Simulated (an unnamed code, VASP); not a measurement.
## ZnCu in VASP and in the unnamed code

```
CELL_PARAMETERS angstrom
2.94500 0.00000 0.00000
0.00000 2.94500 0.00000
0.00000 0.00000 2.94500
ATOMIC_POSITIONS crystal
Zn 0.47453 0.50000 0.50000
Cu 0.00000 0.00000 0.00000
```

Change from the starting cell: all Zn atoms moved +0.075 Å, as atom 1 towards its neighbour atom 1 (Zn) at 2.945 Å.

Alike in both runs: task single point; functional PBE; k mesh 16 × 16 × 16; occupations gaussian, width 0.15 eV; no spin polarisation.

```csv
,VASP,unnamed code
version,VASP 6.6.1,unnamed code
potentials or method,"VASP PAW PBE potentials, release 64 (Zn, Cu_sv_GW)","scalar-relativistic, plane waves, PAW"
plane-wave cutoff (eV),820,420
valence electrons in the cell,31,31
```

The unnamed code gave:

* gap on the k mesh at the Fermi level (eV): none
* pressure (GPa): 2.6
* traceless stress, the component that is largest in VASP (GPa): -0.21
* rms of the force components (eV/Å): 0.208

Estimate VASP's values.

gap on the k mesh at the Fermi level (eV): none; pressure (GPa): 2.2; traceless stress, the component that is largest in VASP (GPa): -0.22; rms of the force components (eV/Å): 0.209.

Atom by atom the forces differ by 0.001 eV/Å (rms over components). A gap of «none» marks a metal or a gap that the smearing closes. The functional is the same, so the differences come from potentials, cutoffs and numerics.

Time and hardware:

|  | VASP | unnamed code |
| --- | --- | --- |
| wall time | not given | 27 s |
| run on | 1 core | 1 thread |
| processor | Intel Xeon Platinum 8259CL (Skylake/Cascade Lake) | Arm Neoverse N1 |
| launch command | `mpirun -np 1 vasp_std > vasp.out` | `dft run input.yaml --threads 1 --pin off --max-ram 2560MiB --backend cpu --events-out ev --progress --plain --runs-dir out` |

Each time is that of a single run on a shared host, so it is rough. A time includes anything else that the run computed. The unnamed code was a development build.
